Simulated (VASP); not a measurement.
# Be (P6_3/mmc) in VASP: single point with r2SCAN

Aim: the single point of Be with r2SCAN.

All numbers are computed with VASP 6.6.1; they aren't measurements. Logs are shortened: lines on timing, memory, paths and dates and some standing lists are left out, and cuts for length are marked.

**1. The cell of the first run**

Symmetry: P6_3/mmc, No. 194, hexagonal system. The conventional cell has a = 2.300 Å, b = 2.300 Å, c = 3.601 Å, α = 90.00°, β = 90.00°, γ = 120.00°. Within 3.0 Å of Be (site symmetry -6m2) lie 12 Be at 2.24 to 2.30 Å.

**2. Single point, r2SCAN**

Input file POSCAR:

```
Be
1.0
    2.2995019849      0.0000000000      0.0000000000
   -1.1497509925      1.9914271350      0.0000000000
    0.0000000000      0.0000000000      3.6009000000
Be
2
Direct
    0.3333333333      0.6666666667      0.2500000000
    0.6666666667      0.3333333333      0.7500000000
```

Input file INCAR.step1:

```
PREC = Accurate
ENCUT = 660
ISMEAR = -1
SIGMA = 0.05
LREAL = False
LASPH = True
NELM = 120
NBANDS = 9
GGA = PE
ALGO = Normal
EDIFF = 1E-5
LWAVE = True
LCHARG = False
GGA_COMPAT = False
```

Input file INCAR.step2:

```
PREC = Accurate
ENCUT = 660
EDIFF = 1E-6
ISMEAR = -1
SIGMA = 0.05
LREAL = False
LASPH = True
NELM = 120
ALGO = Normal
ISIF = 2
LWAVE = False
LCHARG = False
METAGGA = R2SCAN
LMIXTAU = True
NBANDS = 9
ISTART = 1
GGA_COMPAT = False
```

Input file KPOINTS:

```
regular mesh
0
Gamma
  16 16 9
```

Potentials or basis: VASP PAW PBE potentials, release 64 (Be).

Run with:

```console
> cat potpaw_PBE.64/Be/POTCAR > POTCAR
> cp INCAR.step1 INCAR
> mpirun -np 1 vasp_std > vasp.out
> cp INCAR.step2 INCAR
> mpirun -np 1 vasp_std > vasp.out
```

OUTCAR:

```text
PREC = Accurate
   ENCUT = 660
   EDIFF = 1E-6
   ISMEAR = -1
   LREAL = False
   LASPH = True
   NELM = 120
   ISIF = 2
   METAGGA = R2SCAN
   ISTART = 1

 ion  position               nearest neighbor table
   1  0.333  0.667  0.250-   2 2.24   2 2.24   2 2.24   2 2.24   2 2.24   2 2.24
   2  0.667  0.333  0.750-   1 2.24   1 2.24   1 2.24   1 2.24   1 2.24   1 2.24

  LATTYP: Found a hexagonal cell.
 ALAT       =     2.2995019849
 C/A-ratio  =     1.5659477677

  Lattice vectors:

 A1 = (   2.2995019849,   0.0000000000,   0.0000000000)
 A2 = (  -1.1497509925,   1.9914271350,   0.0000000000)
 A3 = (   0.0000000000,   0.0000000000,   3.6009000000)

Analysis of symmetry for initial positions (statically):
=====================================================================
 Subroutine PRICEL returns:
 Original cell was already a primitive cell.

 Routine SETGRP: Setting up the symmetry group for a
 hexagonal supercell.

 Subroutine GETGRP returns: Found 24 space group operations
 (whereof 12 operations were pure point group operations)
 out of a pool of 24 trial point group operations.

The static configuration has the point symmetry D_3d.
 The point group associated with its full space group is D_6h.

Analysis of symmetry for dynamics (positions and initial velocities):
=====================================================================
 Subroutine PRICEL returns:
 Original cell was already a primitive cell.

 Routine SETGRP: Setting up the symmetry group for a
 hexagonal supercell.

 Subroutine GETGRP returns: Found 24 space group operations
 (whereof 12 operations were pure point group operations)
 out of a pool of 24 trial point group operations.

The dynamic configuration has the point symmetry D_3d.
 The point group associated with its full space group is D_6h.

 Subroutine INISYM returns: Found 24 space group operations
 (whereof 12 operations are pure point group operations),
 and found     1 'primitive' translations

----------------------------------------------------------------------------------------

                                     Primitive cell

  volume of cell :      16.4896

  direct lattice vectors                    reciprocal lattice vectors
     2.299501985  0.000000000  0.000000000     0.434876772  0.251076221  0.000000000
    -1.149750993  1.991427135  0.000000000     0.000000000  0.502152443  0.000000000
     0.000000000  0.000000000  3.600900000     0.000000000  0.000000000  0.277708351

  length of vectors
     2.299501985  2.299501985  3.600900000     0.502152443  0.502152443  0.277708351

  position of ions in fractional coordinates (direct lattice)
     0.333333333  0.666666667  0.250000000
     0.666666667  0.333333333  0.750000000

  ion indices of the primitive-cell ions
   primitive index   ion index
                 1           1
                 2           2

----------------------------------------------------------------------------------------

 KPOINTS: regular mesh

Automatic generation of k-mesh.
 Grid dimensions read from file:
 generate k-points for:   16   16    9

 Generating k-lattice:

  Cartesian coordinates                     Fractional coordinates (reciprocal lattice)
     0.027179798  0.015692264  0.000000000     0.062500000  0.000000000  0.000000000
     0.000000000  0.031384528  0.000000000     0.000000000  0.062500000  0.000000000
     0.000000000  0.000000000  0.030856483     0.000000000  0.000000000  0.111111111

  Length of vectors
     0.031384528  0.031384528  0.030856483

  Shift w.r.t. Gamma in fractional coordinates (k-lattice)
     0.000000000  0.000000000  0.000000000

 Subroutine IBZKPT returns following result:
 ===========================================

 Found    150 irreducible k-points:

 Following reciprocal coordinates:
            Coordinates               Weight
  0.000000  0.000000  0.000000      1.000000
  0.062500  0.000000  0.000000      6.000000
  0.125000  0.000000  0.000000      6.000000
  0.187500  0.000000  0.000000      6.000000
  0.250000  0.000000  0.000000      6.000000
  0.312500  0.000000  0.000000      6.000000
[... 16 lines left out ...]
  0.187500  0.187500  0.000000      6.000000
  0.250000  0.187500  0.000000     12.000000
 [... further k-points ...]
   k-points           NKPTS =    150   k-points in BZ     NKDIM =    150   number of bands    NBANDS=      9
   number of dos      NEDOS =    301   number of ions     NIONS =      2
   total plane-waves  NPLWV =  12000
   dimension x,y,z NGX =    20 NGY =   20 NGZ =   30
   dimension x,y,z NGXF=    40 NGYF=   40 NGZF=   60
   ions per type =               2
   NGX,Y,Z   is equivalent  to a cutoff of  14.46, 14.46, 13.85 a.u.
   NGXF,Y,Z  is equivalent  to a cutoff of  28.92, 28.92, 27.70 a.u.
 SYSTEM =  unknown system
   PREC   = accura    normal or accurate (medium, high low for compatibility)
   ISTART =      1    job   : 0-new  1-cont  2-samecut
   ICHARG =      0    charge: 1-file 2-atom 10-const
   ISPIN  =      1    spin polarized calculation?
   LNONCOLLINEAR =      F non collinear calculations
   LSORBIT =      F    spin-orbit coupling
   LASPH  =      T    aspherical Exc in radial PAW
   ENCUT  =  660.0 eV  48.51 Ry    6.96 a.u.   4.82  4.82  7.54*2*pi/ulx,y,z
   NELM   =    120;   NELMIN=  2; NELMDL=  0     # of ELM steps
   EDIFF  = 0.1E-05   stopping-criterion for ELM
   LREAL  =      F    real-space projection
   EDIFFG = 0.1E-04   stopping-criterion for IOM
   NSW    =      0    number of steps for IOM
   IBRION =     -1    ionic relax: 0-MD 1-quasi-New 2-CG
   NFREE  =      0    steps in history (QN), initial steepest desc. (CG)
   ISIF   =      2    stress and relaxation
   ISYM   =      2    0-nonsym 1-usesym 2-fastsym
   POTIM  = 0.5000    time-step for ionic-motion
   TEBEG  =    0.0;   TEEND  =   0.0 temperature during run
   PSTRESS=    0.0 pullay stress
   NELECT =       4.0000    total number of electrons
   NUPDOWN=      -1.0000    fix difference up-down
   EMIN   =  10.00;   EMAX   =-10.00  energy-range for DOS
   EFERMI =   0.00;   METHOD = LEGACY
   ISMEAR =    -1;   SIGMA  =   0.05  broadening in eV -4-tet -1-fermi 0-gaus
   EFERMI_NEDOS =   21; number of points for ismear=-14 and -15
   IALGO  =     38    algorithm
   IMIX   =      4    mixing-type and parameters
     AMIX     =   0.40;   BMIX     =  1.00
     AMIX_MAG =   1.60;   BMIX_MAG =  1.00
  volume/ion in A,a.u.               =       8.24        55.64
  Fermi-wavevector in a.u.,A,eV,Ry     =   1.020998  1.929407 14.183227  1.042438
  Thomas-Fermi vector in A             =   2.154599
   LORBIT       =      0    0 simple, 1 ext, 2 COOP (PROOUT), +10 PAW based schemes
   METAGGA = R2SCAN    functional components
   LHFCALC =     F    Hartree Fock is set to
   AEXX    =    0.0000 exact exchange contribution
   IVDW    =     0    specifies the selected vdW correction
   LEPSILON=     F    determine dielectric tensor
   LRPA    =     F    only Hartree local field effects (RPA)
 non-spin polarized calculation
  energy-cutoff  :      660.00
  volume of cell :       16.49
 maximum number of plane-waves:       656
 NGX is ok and might be reduce to    20

 number of electron       4.0000000 magnetization

 Free energy of the ion-electron system (eV)
  ---------------------------------------------------
  ext. energy  EPLUGINS =         0.00000000
  ---------------------------------------------------
  free energy    TOTEN  =        -8.67689241 eV

  energy without entropy =       -8.67605202  energy(sigma->0) =       -8.67647221

 E-fermi :   6.7806     XC(G=0): -11.1166

 val. band max:        6.7520611721   @ k =   0.3125   0.1250   0.0000
 cond. band min:       6.8351128829   @ k =   0.2500   0.2500   0.1111
 fundamental gap:      0.0830517107
 Fermi energy:         6.7805810192

 k-point     1 :       0.0000    0.0000    0.0000
  band No.  band energies     occupation
      1      -5.2085      2.00000
      2       2.2462      2.00000
      3       7.8093      0.00000
      4      23.4706      0.00000
      5      23.4706      0.00000
      6      26.4509      0.00000
      7      26.4509      0.00000
      8      28.8653      0.00000
      9      34.4771      0.00000

 k-point     2 :       0.0625    0.0000    0.0000
  band No.  band energies     occupation
      1      -5.0893      2.00000
      2       2.3979      2.00000
      3       7.8527      0.00000
      4      22.4591      0.00000
      5      22.7394      0.00000
      6      26.4556      0.00000
      7      26.8630      0.00000
      8      28.6227      0.00000
      9      32.7792      0.00000

 k-point     3 :       0.1250    0.0000    0.0000
  band No.  band energies     occupation
      1      -4.7318      2.00000
      2       2.8525      2.00000
      3       7.9725      0.00000
      4      20.1348      0.00000
      5      21.3794      0.00000
      6      26.3618      0.00000
      7      27.1725      0.00000
      8      27.7444      0.00000
      9      30.2334      0.00000

 k-point     4 :       0.1875    0.0000    0.0000
  band No.  band energies     occupation
      1      -4.1358      2.00000
      2       3.6082      2.00000
      3       8.1216      0.00000
      4      17.4549      0.00000
      5      20.0161      0.00000
      6      25.8274      0.00000
      7      25.9353      0.00000
      8      26.8793      0.00000
      9      27.8988      0.00000
[... 205 lines left out ...]
 k-point    22 :       0.4375    0.1250    0.0000
  band No.  band energies     occupation
      1       1.9627      2.00000
      2       3.7775      2.00000
      3      11.0744      0.00000
      4      12.3805      0.00000
      5      13.7863      0.00000
      6      13.8349      0.00000
      7      19.6665      0.00000
      8      23.6479      0.00000
      9      25.4226      0.00000

 k-point    23 :       0.1875    0.1875    0.0000
  band No.  band energies     occupation
      1      -1.9851      2.00000
      2       6.3026      1.99986
      3       8.3361      0.00000
      4      12.4361      0.00000
      5      15.4656      0.00000
      6      21.3399      0.00000
      7      23.2867      0.00000
      8      23.9787      0.00000
      9      26.0841      0.00000

 k-point    24 :       0.2500    0.1875    0.0000
  band No.  band energies     occupation
      1      -0.7932      2.00000
      2       7.7720      0.00000
      3       7.8812      0.00000
      4      10.7177      0.00000
      5      14.6499      0.00000
      6      19.1661      0.00000
      7      22.0407      0.00000
      8      23.3334      0.00000
      9      24.2530      0.00000

 [... further k-points ...]
[... 5 lines left out ...]
  --------------------------------------------------------------------------------------
  -------------------------------------------------------------------------------------
  Total       -0.5089509     -0.5089509     -0.4210704      0.0000000      0.0000000     -0.0000000
  in kB      -49.4512367    -49.4512367    -40.9124987      0.0000000      0.0000000     -0.0000000
  external PRESSURE =     -46.6049907 kB  Pullay stress =       0.0000000 kB

 VOLUME and BASIS-vectors are now :
 -----------------------------------------------------------------------------
  energy-cutoff  :      660.00
  volume of cell :       16.49
      direct lattice vectors                 reciprocal lattice vectors
     2.299501985  0.000000000  0.000000000     0.434876772  0.251076221  0.000000000
    -1.149750993  1.991427135  0.000000000     0.000000000  0.502152443  0.000000000
     0.000000000  0.000000000  3.600900000     0.000000000  0.000000000  0.277708351

 POSITION                                       TOTAL-FORCE (eV/Angst)
 -----------------------------------------------------------------------------------
     -0.00000      1.32762      0.90023        -0.000000      0.000000      0.000000
      1.14975      0.66381      2.70068         0.000000     -0.000000      0.000000
 -----------------------------------------------------------------------------------
    total drift:                                0.000000     -0.000000      0.000000

  FREE ENERGIE OF THE ION-ELECTRON SYSTEM (eV)
  ---------------------------------------------------
  free  energy   TOTEN  =        -8.6768924119 eV

  energy  without entropy=       -8.6760520157  energy(sigma->0) =       -8.67647221
```

Run time: 1.8 min. Hardware: 1 thread of AMD EPYC (Zen 3), shared host; peak memory 0.12 GiB.

What came out:

| Property | Result |
| --- | --- |
| Free energy | -8.6769 eV |
| Pressure | -4.7 GPa |
| Band gap on the k mesh | zero (bands 2 and 3 overlap by 1.72 eV) |

Caveat: the cell stands under tension; the PAW data sets were made with another functional, which shifts forces and pressure a little.

The gap in the log of VASP goes by the Fermi energy; the results here count the filled bands.